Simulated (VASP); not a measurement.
# Fe: single point with PBE

Crystal: Fe.

```
Fe
1.0
     2.86600    0.00000    0.00000
     0.00000    2.86600    0.00000
     0.00000    0.00000    2.86600
Fe
2
Direct
  0.00698 0.00000 0.00000
  0.52000 0.50000 0.50000
```

```yaml
Program: VASP 6.6.1
Task: single point
Functional: PBE
Potentials_or_basis: VASP PAW PBE potentials, release 64 (Fe)
Cutoff: 600 eV
k_mesh: 2 × 2 × 2
Occupations: fermi-dirac, width 0.272114 eV
Spin: non-collinear spin, typed start
Starting_moments: "[[0.0, 0.0, 2.0], [0.347, 0.0, 1.97]] μB"
```

```
Pressure                                              : 8.7 GPa
Largest force                                         : 0.084 eV/Å
Band gap on the k mesh                                : zero (bands 16 and 17 overlap by 0.43 eV)
Net moment                                            : 4.65 μB per cell
Valence electrons inside the program's atomic spheres : Fe 7.22
```

Forces on the atoms (eV/Å):
```
Fe   0.084  0.000  0.000
Fe  -0.084  0.000  0.000
```

Stress tensor (GPa, compression positive):
```
8.48 0.00 0.00
0.00 8.80 0.00
0.00 0.00 8.80
```

Levels at points of the mesh, in eV from the Fermi level:
```tsv
k point	band 12	band 13	band 14	band 15	band 16	band 17	band 18	band 19	band 20	band 21
(0.00, 0.00, 0.00)	-0.62	-0.61	-0.61	-0.07	-0.07	-0.06	1.39	1.40	1.95	1.95
(0.50, 0.00, 0.00)	-1.16	-1.03	-0.75	-0.24	-0.24	-0.23	-0.23	-0.23	-0.03	0.52
(0.00, 0.50, 0.00)	-1.25	-0.92	-0.92	-0.25	-0.25	-0.21	-0.21	-0.13	-0.13	0.65
(0.00, 0.00, 0.50)	-1.25	-0.92	-0.92	-0.25	-0.25	-0.21	-0.21	-0.13	-0.13	0.65
(0.50, 0.50, 0.00)	-1.10	-0.11	-0.11	0.20	0.20	0.48	0.48	1.25	1.25	1.64
(0.00, 0.50, 0.50)	-1.10	-0.12	-0.12	0.19	0.19	0.49	0.49	1.23	1.23	1.64
(0.50, 0.00, 0.50)	-1.10	-0.11	-0.11	0.20	0.20	0.48	0.48	1.25	1.25	1.64
(0.50, 0.50, 0.50)	-1.94	-1.06	-1.06	-1.06	-1.06	1.68	1.68	1.68	1.68	7.77
```

Moments on the atoms (μB; x, y, z):
```
Fe  0.19 0.00 2.23
Fe  0.20 0.00 2.23
```

Run time: 24 s on 1 thread of Intel Xeon 8481C, on a shared host, peak memory 0.2 GiB.

Caveat: the k points lie up to 1.10 Å⁻¹ apart, too coarse for converged energies, forces and pressures; so wide a smearing shifts energies and pressures.
